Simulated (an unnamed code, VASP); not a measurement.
GdV2Si2: VASP beside the unnamed code

Contents of POSCAR:

```
GdV2Si2
1.0
    0.0000000000      4.2712885400      0.0000000000
    4.2712885400      0.0000000000      0.0000000000
    2.1356442700      2.1356442700     -4.9846846600
Si Gd V
2 1 2
Direct
    0.3830000000      0.3830000000      0.2340000000
    0.6170000000      0.6170000000      0.7660000000
    0.0000000000      0.0000000000      0.0000000000
    0.7500000000      0.2500000000      0.5000000000
    0.2500000000      0.7500000000      0.5000000000
```

INCAR.step1

```
SYSTEM = GdV2Si2
PREC = Accurate
ENCUT = 520
ISMEAR = 0
SIGMA = 0.0204
LREAL = .False.
LASPH = .True.
NELM = 150
ISPIN = 2
MAGMOM = 0 0 7.2 -1.6 1.7
LMAXMIX = 6
NBANDS = 38
GGA = PE
ALGO = Normal
EDIFF = 1E-4
LWAVE = .True.
LCHARG = .False.
```

INCAR.step2

```
SYSTEM = GdV2Si2
PREC = Accurate
ENCUT = 520
EDIFF = 1E-6
ISMEAR = 0
SIGMA = 0.0204
LREAL = .False.
LASPH = .True.
NELM = 150
ALGO = Normal
ISIF = 2
LWAVE = .False.
LCHARG = .False.
ISPIN = 2
MAGMOM = 0 0 7.2 -1.6 1.7
LORBIT = 11
LMAXMIX = 6
METAGGA = R2SCAN
LMIXTAU = .True.
NBANDS = 38
ISTART = 1
```

Contents of KPOINTS:

```
regular mesh
0
Gamma
  5 5 5
  0 0 0
```

Input for the unnamed code:

```yaml
crystal:
  lattice:
    - [0.0, 4.27128854, 0.0]
    - [4.27128854, 0.0, 0.0]
    - [2.13564427, 2.13564427, -4.98468466]
  atoms:
    - { symbol: Si, position: [0.383, 0.383, 0.234] }
    - { symbol: Si, position: [0.617, 0.617, 0.766] }
    - { symbol: Gd, position: [0.0, 0.0, 0.0], spin: 7.2 }
    - { symbol: V, position: [0.75, 0.25, 0.5], spin: -1.6 }
    - { symbol: V, position: [0.25, 0.75, 0.5], spin: 1.7 }
kpoints:
  mp_grid: { grid: [5, 5, 5], shift: [0, 0, 0] }
magnetization:
  spin_polarized: true
scf:
  occupations: { method: gaussian, width: 0.0204 }
hamiltonian:
  pseudopotentials: { kind: paw }
  xc: r2scan
basis:
  ecutwfc: 500
output:
  forces: true
  stress: true
  eigenvalues: true
```

Alike in both runs: task single point; functional r2SCAN; k mesh 5 × 5 × 5; occupations gaussian, width 0.0204 eV; collinear spin.

|  | VASP | unnamed code |
| --- | --- | --- |
| version | VASP 6.6.1 | unnamed code |
| potentials or method | VASP PAW PBE potentials, release 64 (Si, Gd, V_sv), cutoff 520 eV | PAW plane waves |
| valence electrons in the cell | 52 | 52 |

|  | VASP | unnamed code | unnamed code less VASP |
| --- | --- | --- | --- |
| gap on the k mesh at the Fermi level (eV) | none | none | - |
| pressure (GPa) | -6.5 | -1.4 | +5.12 |
| traceless stress, the component that is largest in VASP (GPa) | 16.24 | 10.35 | -5.896 |
| rms of the force components (eV/Å) | 0.278 | 0.233 | -0.0444 |
| net moment per atom (μB) | 1.47 | 1.52 | +0.050 |
| size of the moment on the site where the two differ most (μB) | 0.05 | 1.74 | +1.686 |

VASP's potentials were made for PBE, not for r2SCAN. Site moments also hang on the region over which each program counts them. Atom by atom the forces differ by 0.044 eV/Å (rms over components). A gap of «none» marks a metal or a gap that the smearing closes. The unnamed code's warnings: stability check not made.

Spin-orbit coupling is off throughout.

Cost of the runs:

- unnamed code: 74 s of wall time on 1 thread of an Intel Xeon Platinum 8259CL (Skylake/Cascade Lake), started by `dft run input.yaml --threads 1 --pin off --max-ram 2560MiB --backend cpu --events-out ev --progress --plain --runs-dir out`.

Each run was timed once on a shared host, so it is rough. A run may also have computed things that aren't shown. The unnamed code was a development build.
